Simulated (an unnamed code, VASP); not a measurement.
## YAl2N3 in VASP and in the unnamed code

```
CELL_PARAMETERS angstrom
1.65632 -8.73778 0.00000
1.65632 8.73778 0.00000
0.00000 0.00000 5.26875
ATOMIC_POSITIONS crystal
Y 0.38184 0.61816 0.97020
Y 0.61816 0.38184 0.47020
Al 0.28318 0.71682 0.45673
Al 0.05405 0.94595 0.99608
Al 0.71682 0.28318 0.95673
Al 0.94595 0.05405 0.49608
N 0.74560 0.25440 0.30303
N 0.95514 0.04486 0.85598
N 0.60847 0.39153 0.91796
N 0.39153 0.60847 0.41796
N 0.25440 0.74560 0.80303
N 0.04486 0.95514 0.35598
```

Change from the starting cell: the structure that the rattled cell fell into.

Alike in both runs: functional PBE; k mesh 8 × 8 × 4; occupations gaussian, width 0.02 eV; no spin polarisation.

The unnamed code relaxed the structure, and its values are those at the end. VASP's run is a single point on that final structure, the one shown.

```csv
,VASP,unnamed code
version,VASP 6.6.1,unnamed code
potentials or method,"VASP PAW PBE potentials, release 64 (Y_sv, Al, N)","scalar-relativistic, plane waves, PAW"
plane-wave cutoff (eV),520,420
valence electrons in the cell,64,64
```

|  | VASP | unnamed code | unnamed code less VASP |
| --- | --- | --- | --- |
| gap on the k mesh at the Fermi level (eV) | 2.69 | 2.69 | 0.000 |
| least direct gap on the mesh (eV) | 2.72 | 2.72 | +0.001 |
| pressure (GPa) | -0.2 | 0.0 | +0.22 |
| rms of the force components (eV/Å) | 0.004 | 0.002 | -0.0018 |

Run times:

|  | VASP | unnamed code |
| --- | --- | --- |
| wall time | not given | 199 s |
| run on | 1 core | 1 thread |
| processor | Intel Xeon 8259CL | AMD EPYC 7R43 (Zen 3) |
| launch command | `mpirun -np 1 vasp_std > vasp.out` | `dft run input.yaml --threads 1 --pin off --max-ram 2560MiB --backend cpu --events-out ev --progress --plain --runs-dir out` |

Each run was timed once on a host shared with other jobs, which can slow it. The unnamed code's time covers its whole relaxation, of 6 steps. The unnamed code was a development build. These times show the scale of the cost.
